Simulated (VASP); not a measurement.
Wanted: the native input for a VASP 6.6.1 run.

| Quantity | Value |
| --- | --- |
| Task | single point |
| Functional | PBE |
| Potentials or basis | VASP PAW PBE potentials, release 64 (Ni, O) |
| Cutoff | 520 eV |
| k mesh | 4 × 4 × 4 |
| Occupations | gaussian, width 0.1 eV |
| Spin | no spin polarisation |
| Dipole correction | no |
| Further INCAR settings | ALGO = Normal; EDIFF = 1e-06; NBANDS = 35 |

The structure of Ni2O lies in POSCAR:

```
Ni2O
1.0
    0.0000000000      4.0979852341      4.0979852341
    4.0979852341      0.0000000000      4.0979852341
    4.0979852341      4.0979852341      0.0000000000
Ni O
4 2
Direct
    0.6250000000      0.6250000000      0.6250000000
    0.1250000000      0.6250000000      0.6250000000
    0.6250000000      0.6250000000      0.1250000000
    0.6250000000      0.1250000000      0.6250000000
    0.5000000000      0.5000000000      0.5000000000
    0.7500000000      0.7500000000      0.7500000000
```

The input as run:

INCAR

```
SYSTEM = Ni2O
  PREC = Accurate
  ENCUT = 520
  EDIFF = 1E-6
  ISMEAR = 0
  SIGMA = 0.1
  LREAL = .False.
  LASPH = .True.
  NELM = 100
  ALGO = Normal
  ISIF = 2
  LWAVE = .False.
  LCHARG = .False.
  GGA = PE
  NBANDS = 35
```

KPOINTS

```
Automatic mesh
0
Gamma
  4 4 4
  0 0 0
```

Potentials or basis: VASP PAW PBE potentials, release 64 (Ni, O).

Run with:

```console
$ cat potpaw_PBE.64/Ni/POTCAR potpaw_PBE.64/O/POTCAR > POTCAR
$ mpirun -np 1 vasp_std > vasp.out
```

It gave:

| Item | Value |
| --- | --- |
| Pressure | 0.4 GPa |
| Band gap on the k mesh | zero (bands 26 and 27 overlap by 0.97 eV) |

Caveat: the run has no spin polarisation.

Wall time 40 s on 1 thread of AMD EPYC 9R45 96-Core Processor (Zen 5), with other jobs on the host, peak memory 0.28 GiB.
